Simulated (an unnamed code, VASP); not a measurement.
**Two plane-wave programs on Si2Sn3**

```
Si Sn
1.0
     5.22322    0.00000    0.00000
    -2.61161    4.52344    0.00000
     0.00000    0.00000    5.40766
Si Sn
2 3
Direct
  0.33333 0.66667 0.00000
  0.66667 0.33333 0.00000
  0.00000 0.00000 0.00000
  0.33333 0.66667 0.50000
  0.66667 0.33333 0.50000
```

Alike in both runs: functional PBE; k mesh 3 × 3 × 4; occupations gaussian, width 0.2 eV; no spin polarisation.

The unnamed code relaxed the structure, and its values are those at the end. VASP's run is a single point on that final structure, the one shown.

|  | VASP | unnamed code |
| --- | --- | --- |
| version | VASP 6.6.1 | unnamed code |
| potentials or method | VASP PAW PBE potentials, release 64 (Si, Sn_d) | scalar-relativistic, plane waves, PAW |
| plane-wave cutoff (eV) | 500 | 420 |
| valence electrons in the cell | 50 | 50 |

The unnamed code gave:

| Quantity | Value |
| --- | --- |
| gap on the k mesh at the Fermi level (eV) | none |
| pressure (GPa) | 0.0 |

**Question.** Estimate VASP's values.

**Answer.** gap on the k mesh at the Fermi level (eV): none; pressure (GPa): -0.1.

A gap of «none» marks a metal or a gap that the smearing closes. With one functional, cell and mesh, what is left measures potentials, basis and numerics.

The k mesh is coarse, so the values compare programs but aren't converged.

Time and hardware:

|  | unnamed code | VASP |
| --- | --- | --- |
| wall time | 26 s | not given |
| run on | 1 thread | 1 core |
| processor | Arm Neoverse V2 | Intel Xeon (Emerald Rapids) |
| launch command | `dft run input.yaml --threads 1 --pin off --max-ram 2560MiB --backend cpu --events-out ev --progress --plain --runs-dir out` | `mpirun -np 1 vasp_std > vasp.out` |

Each time is that of a single run on a host shared with other jobs, which can slow it. The unnamed code's time covers its whole relaxation, of 11 steps. The unnamed code was a development build.
